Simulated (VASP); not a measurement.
# TePb16O15 (a cell with a defect) in VASP: single point with PBE

Aim: the single point of TePb16O15 (a cell with a defect) with PBE.

All numbers are computed with VASP 6.6.1; they aren't measurements. Logs are shortened: lines on timing, memory, paths and dates and some standing lists are left out, and cuts for length are marked.

### 1 The cell of the first run

The cell holds a defect, 32 atoms: a = 9.352 Å, b = 9.352 Å, c = 9.352 Å, α = 101.88°, β = 108.10°, γ = 118.91°.

### 2 Single point, PBE

Contents of INCAR:

```
PREC     = Accurate       # precision mode
ENCUT    = 520            # plane-wave cutoff, eV
EDIFF    = 1E-6           # SCF threshold, eV
ISMEAR   = -1             # smearing method
SIGMA    = 0.01           # smearing width, eV
LREAL    = Auto         
LASPH    = T              # aspherical terms in the spheres
NELM     = 100            # most SCF steps
ALGO     = Normal         # electronic algorithm
ISIF     = 2              # what is computed and relaxed
LWAVE    = F              # write WAVECAR
LCHARG   = F              # write CHGCAR
GGA      = PE             # functional
NBANDS   = 182            # bands
```

Contents of KPOINTS:

```
regular mesh
0
Gamma
  3 3 3
```

Contents of POSCAR:

```
TePb16O15
1.0
   -5.8931000000      5.4904000000      4.7528000000
    5.8931000000     -5.4904000000      4.7528000000
    5.8931000000      5.4904000000     -4.7528000000
Pb Te O
16 1 15
Direct
    0.6051092647      0.2737415979      0.6288508626
    0.1114432964      0.7423396775      0.6037829739
    0.1451742662      0.2204448745      0.1156191407
    0.6141519476      0.7498347670      0.1139867146
    0.4368140733      0.8290872457      0.4024562565
    0.8233690108      0.2156421831      0.4024562565
    0.8704272405      0.7510674027      0.8814275514
    0.3803601487      0.2610003109      0.8814275514
    0.6218690147      0.4878757827      0.3622602692
    0.1243844864      0.9903912544      0.3622602692
    0.1195553978      0.4790558973      0.8728468196
    0.6437909223      1.0032914218      0.8728468196
    0.3991810178      0.5136661305      0.6628471483
    0.8933626492      0.0116358703      0.6549985195
    0.8536571960      0.5055320059      0.1091892018
    0.3651340793     -0.0055465112      0.1095875681
    0.1341998615      0.4846213850      0.3688212465
    0.7108223436      0.1128966121      0.5737189557
    0.6533384128      0.5652080204      0.9685464332
    0.1578334209      0.0187712063      0.9266046272
    0.8254836134      0.4508249877      0.5337656497
    0.3329406620      0.9582820364      0.5337656497
    0.3361182673      0.4475364805      0.0288164791
    0.8312799985      0.9426982117      0.0288164791
    0.5891793638      0.8063138936      0.6414588249
    0.0851449313      0.3022794612      0.6414588249
    0.0808231567      0.8059037657      0.1289198346
    0.5730160689      0.2980966779      0.1289198346
    0.4227471442      0.1827065783      0.3554537225
    0.9063609115      0.6956500840      0.3520109955
    0.9437806468      0.1950545639      0.8888352108
    0.4091471851      0.7040961240      0.8632433092
```

Potentials or basis: VASP PAW PBE potentials, release 64 (Pb_d, Te, O).

The run is started by

```sh
cat potpaw_PBE.64/Pb_d/POTCAR potpaw_PBE.64/Te/POTCAR potpaw_PBE.64/O/POTCAR > POTCAR
mpirun -np 1 vasp_std > vasp.out
```

OUTCAR:

```text
PREC = Accurate
   ENCUT = 520
   EDIFF = 1E-6
   ISMEAR = -1
   LREAL = Auto
   LASPH = T
   NELM = 100
   ISIF = 2
   GGA = PE

 ion  position               nearest neighbor table
   1  0.605  0.274  0.629-  18 2.22  29 2.27  22 2.50  21 2.50   5 3.50   6 3.50   9 3.50  10 3.50
                             7 3.60   8 3.60  13 3.62  12 3.81  11 3.81  15 3.86
   2  0.111  0.742  0.604-  30 2.32  21 2.48  22 2.48  17 3.05  10 3.54   9 3.54  11 3.87  12 3.87
                             5 3.91   6 3.91   7 3.94   8 3.94  15 3.98  14 3.98  16 4.07
   3  0.145  0.220  0.116-  31 2.23  20 2.38  23 2.51  24 2.51  17 3.12   9 3.45  10 3.45   8 3.51
                             7 3.51  16 3.60  11 3.68  12 3.68  14 3.70
   4  0.614  0.750  0.114-  19 2.22  32 2.31  24 2.46  23 2.46  11 3.57  12 3.57  13 3.65   8 3.70
                             7 3.70   6 3.70   5 3.70  10 3.72   9 3.72  15 3.90  16 3.97
   5  0.437  0.829  0.402-  22 2.28  18 2.30  25 2.36  17 2.95  14 3.43  16 3.46   1 3.50   6 3.67
                             4 3.70  12 3.80  10 3.84   2 3.91
   6  0.823  0.216  0.402-  21 2.28  18 2.30  26 2.36  17 2.95  14 3.43  16 3.46   1 3.50   5 3.67
                             4 3.70  11 3.80   9 3.84   2 3.91
   7  0.870  0.751  0.881-  24 2.28  27 2.28  19 2.45  20 2.45  13 3.41  15 3.42   3 3.51  14 3.52
                            16 3.58   1 3.60   4 3.70  12 3.86  10 3.87   2 3.94
   8  0.380  0.261  0.881-  23 2.28  28 2.28  19 2.45  20 2.45  13 3.41  15 3.42   3 3.51  14 3.52
                            16 3.58   1 3.60   4 3.70  11 3.86   9 3.87   2 3.94
   9  0.622  0.488  0.362-  28 2.26  21 2.30  30 2.47  29 2.52   3 3.45   1 3.50   2 3.54  15 3.65
                             4 3.72  16 3.73   6 3.84   8 3.87  14 4.01  13 4.02
  10  0.124  0.990  0.362-  27 2.26  22 2.30  30 2.47  29 2.52   3 3.45   1 3.50   2 3.54  15 3.65
                             4 3.72  16 3.73   5 3.84   7 3.87  14 4.01  13 4.02
  11  0.120  0.479  0.873-  26 2.26  23 2.29  31 2.42  32 2.55  14 3.53   4 3.57  13 3.67   3 3.68
                             6 3.80   1 3.81   8 3.86  15 3.86   2 3.87  16 3.89
  12  0.644  0.003  0.873-  25 2.26  24 2.29  31 2.42  32 2.55  14 3.53   4 3.57  13 3.67   3 3.68
                             5 3.80   1 3.81   7 3.86  15 3.86   2 3.87  16 3.89
  13  0.399  0.514  0.663-  32 2.25  26 2.54  25 2.54  19 2.86  17 2.93   8 3.41   7 3.41   1 3.62
                             4 3.65  11 3.67  12 3.67   9 4.02  10 4.02
  14  0.893  0.012  0.655-  31 2.23  18 2.33  25 2.49  26 2.49  20 2.91   6 3.43   5 3.43   8 3.52
                             7 3.52  12 3.53  11 3.53   3 3.70   2 3.98  10 4.01   9 4.01
  15  0.854  0.506  0.109-  19 2.31  30 2.31  27 2.49  28 2.49  17 3.09   7 3.42   8 3.42  10 3.65
                             9 3.65   1 3.86  11 3.86  12 3.86   4 3.90   2 3.98
  16  0.365  0.994  0.110-  20 2.29  29 2.31  27 2.47  28 2.47   5 3.46   6 3.46   8 3.58   7 3.58
                             3 3.60   9 3.73  10 3.73  12 3.89  11 3.89   4 3.97   2 4.07
  17  0.134  0.485  0.369-  13 2.93   5 2.95   6 2.95   2 3.05  15 3.09   3 3.12
  18  0.711  0.113  0.574-   1 2.22   6 2.30   5 2.30  14 2.33
  19  0.653  0.565  0.969-   4 2.22  15 2.31   8 2.45   7 2.45  13 2.86
  20  0.158  0.019  0.927-  16 2.29   3 2.38   8 2.45   7 2.45  14 2.91
  21  0.825  0.451  0.534-   6 2.28   9 2.30   2 2.48   1 2.50
  22  0.333  0.958  0.534-   5 2.28  10 2.30   2 2.48   1 2.50
[... 216 lines left out ...]
  volume/ion in A,a.u.               =      19.22       129.72
  Fermi-wavevector in a.u.,A,eV,Ry     =   1.316656  2.488119 23.586835  1.733583
  Thomas-Fermi vector in A             =   2.446753
   LORBIT       =      0    0 simple, 1 ext, 2 COOP (PROOUT), +10 PAW based schemes
   GGA     = PE    functional components
   LHFCALC =     F    Hartree Fock is set to
   AEXX    =    0.0000 exact exchange contribution
   IVDW    =     0    specifies the selected vdW correction
   LEPSILON=     F    determine dielectric tensor
   LRPA    =     F    only Hartree local field effects (RPA)
 non-spin polarized calculation
  energy-cutoff  :      520.00
  volume of cell :      615.12
 maximum number of plane-waves:     16593
 NGX is ok and might be reduce to    70

 number of electron     320.0000004 magnetization

 Free energy of the ion-electron system (eV)
  ---------------------------------------------------
  ext. energy  EPLUGINS =         0.00000000
  ---------------------------------------------------
  free energy    TOTEN  =      -164.90281389 eV

  energy without entropy =     -164.90281389  energy(sigma->0) =     -164.90281389

 E-fermi :   6.1418     XC(G=0): -10.2541

 val. band max:        5.8671340055   @ k =   0.0000   0.0000   0.0000
 cond. band min:       7.1092534996   @ k =  -0.3333  -0.3333   0.3333
 fundamental gap:      1.2421194941
 Fermi energy:         6.1418267836

 k-point     1 :       0.0000    0.0000    0.0000
  band No.  band energies     occupation
      1     -12.6319      2.00000
      2     -12.2989      2.00000
      3     -12.2335      2.00000
      4     -12.1230      2.00000
      5     -12.0868      2.00000
      6     -11.9839      2.00000
[... 1739 lines left out ...]
    171       9.2528      0.00000
    172       9.4984      0.00000
 [bands above 172 left out]

------------------------ aborting loop because EDIFF is reached ----------------------------------------

  FORCE on cell =-STRESS in cart. coord.  units (eV):
  Direction    XX          YY          ZZ          XY          YZ          ZX
  --------------------------------------------------------------------------------------
  -------------------------------------------------------------------------------------
  Total       16.0855117     22.5324660     25.3012050     -1.2316159      0.0000000      0.0000000
  in kB       41.8975025     58.6897122     65.9013728     -3.2079570      0.0000000      0.0000000
  external PRESSURE =      55.4961958 kB  Pullay stress =       0.0000000 kB

 VOLUME and BASIS-vectors are now :
 -----------------------------------------------------------------------------
  energy-cutoff  :      520.00
  volume of cell :      615.12
      direct lattice vectors                 reciprocal lattice vectors
    -5.893100000  5.490400000  4.752800000     0.000000000  0.091068046  0.105201145
     5.893100000 -5.490400000  4.752800000     0.084844988  0.000000000  0.105201145
     5.893100000  5.490400000 -4.752800000     0.084844988  0.091068046  0.000000000

 POSITION                                       TOTAL-FORCE (eV/Angst)
 -----------------------------------------------------------------------------------
      1.75310      5.27198      1.18820         0.036167      0.021959      0.000000
      7.27609     -0.14886      1.18820         0.024280      0.035490     -0.000000
      1.12493      0.22153      1.18820         0.024554      0.032262      0.000000
      1.47133     -0.11912      5.94100         0.032535      0.011946     -0.000000
      4.68342      0.05591      4.10378        -0.030757     -0.009620     -0.007417
     -1.20968      5.54631      3.02542        -0.030757     -0.009620      0.007417
[... 24 lines left out ...]
      0.82568      8.99087      1.18820         0.018252     -0.011383      0.000000
      6.82534      3.12016      1.18820         0.010362     -0.012635      0.000000
 -----------------------------------------------------------------------------------
    total drift:                                0.016242      0.003977      0.000005

  FREE ENERGIE OF THE ION-ELECTRON SYSTEM (eV)
  ---------------------------------------------------
  free  energy   TOTEN  =      -164.9028138868 eV

  energy  without entropy=     -164.9028138868  energy(sigma->0) =     -164.90281389
```

OSZICAR:

```text
N       E                     dE             d eps       ncg     rms          rms(c)
DAV:   1     0.513423001999E+04    0.51342E+04   -0.14541E+05  3640   0.214E+03
DAV:   2     0.100176661457E+04   -0.41325E+04   -0.40533E+04  3640   0.636E+02
DAV:   3    -0.408186309973E+02   -0.10426E+04   -0.98768E+03  4242   0.322E+02
DAV:   4    -0.193649180774E+03   -0.15283E+03   -0.14917E+03  5296   0.112E+02
DAV:   5    -0.199045556792E+03   -0.53964E+01   -0.53506E+01  4752   0.203E+01    0.336E+01
DAV:   6    -0.165390925347E+03    0.33655E+02   -0.21084E+02  5096   0.461E+01    0.156E+01
DAV:   7    -0.165134254891E+03    0.25667E+00   -0.28355E+01  4536   0.147E+01    0.835E+00
DAV:   8    -0.165016749911E+03    0.11750E+00   -0.48090E+00  5416   0.585E+00    0.357E+00
DAV:   9    -0.164909238838E+03    0.10751E+00   -0.76635E-01  4840   0.404E+00    0.123E+00
DAV:  10    -0.164898039969E+03    0.11199E-01   -0.17929E-01  4872   0.213E+00    0.357E-01
DAV:  11    -0.164901888398E+03   -0.38484E-02   -0.29006E-02  5040   0.619E-01    0.330E-01
DAV:  12    -0.164902397595E+03   -0.50920E-03   -0.24208E-03  5272   0.213E-01    0.182E-01
DAV:  13    -0.164902829740E+03   -0.43215E-03   -0.38687E-03  5016   0.250E-01    0.549E-02
DAV:  14    -0.164902821035E+03    0.87052E-05   -0.58156E-04  5512   0.994E-02    0.415E-02
DAV:  15    -0.164902817677E+03    0.33585E-05   -0.74173E-05  4440   0.298E-02    0.220E-02
DAV:  16    -0.164902814307E+03    0.33692E-05   -0.25738E-05  4856   0.211E-02    0.832E-03
DAV:  17    -0.164902813887E+03    0.42054E-06   -0.87526E-06  4120   0.116E-02
   1 F= -.16490281E+03 E0= -.16490281E+03  d E =-.325018E-13
```

stdout:

```text
POSCAR found type information on POSCAR PbTeO
 POSCAR found :  3 types and      32 ions
 scaLAPACK will be used
 LDA part: xc-table for (Slater+PW92), standard interpolation
 POSCAR, INCAR and KPOINTS ok, starting setup
 FFT: planning ... GRIDC
 FFT: planning ... GRID_SOFT
 FFT: planning ... GRID
 WAVECAR not read
 entering main loop
```

Wall time 30 min (1 thread of Intel Xeon 6975P-C (Granite Rapids), shared host); peak memory 1.1 GiB.

Results:

| Property | Result |
| --- | --- |
| Free energy | -164.9028 eV |
| Pressure | 5.5 GPa |
| Largest force | 0.050 eV/Å |
| Band gap on the k mesh | 1.24 eV |

Forces in eV/Å, atoms in the order of the input:
```
Pb   0.036  0.022  0.000
Pb   0.024  0.035  0.000
Pb   0.025  0.032  0.000
Pb   0.033  0.012  0.000
Pb  -0.031 -0.010 -0.007
Pb  -0.031 -0.010  0.007
Pb  -0.033 -0.024 -0.009
Pb  -0.033 -0.024  0.009
Pb   0.034 -0.012  0.001
Pb   0.034 -0.012 -0.001
Pb   0.045 -0.022  0.004
Pb   0.045 -0.022 -0.004
Pb  -0.029 -0.006  0.000
Pb  -0.036 -0.003  0.000
Pb  -0.031  0.021  0.000
Pb  -0.033  0.029  0.000
Te  -0.017  0.000  0.000
O    0.001  0.025  0.000
O   -0.013 -0.012  0.000
O    0.005 -0.018  0.000
O    0.008 -0.001  0.000
O    0.008 -0.001  0.000
O    0.011  0.012 -0.014
O    0.011  0.012  0.014
O   -0.027  0.007 -0.007
O   -0.027  0.007  0.007
O   -0.009  0.014 -0.003
O   -0.009  0.014  0.003
O    0.006 -0.028  0.000
O    0.003 -0.014  0.000
O    0.018 -0.011  0.000
O    0.010 -0.013  0.000
```

Caveat: spin-orbit coupling is left out, which moves the levels of the heavy elements.
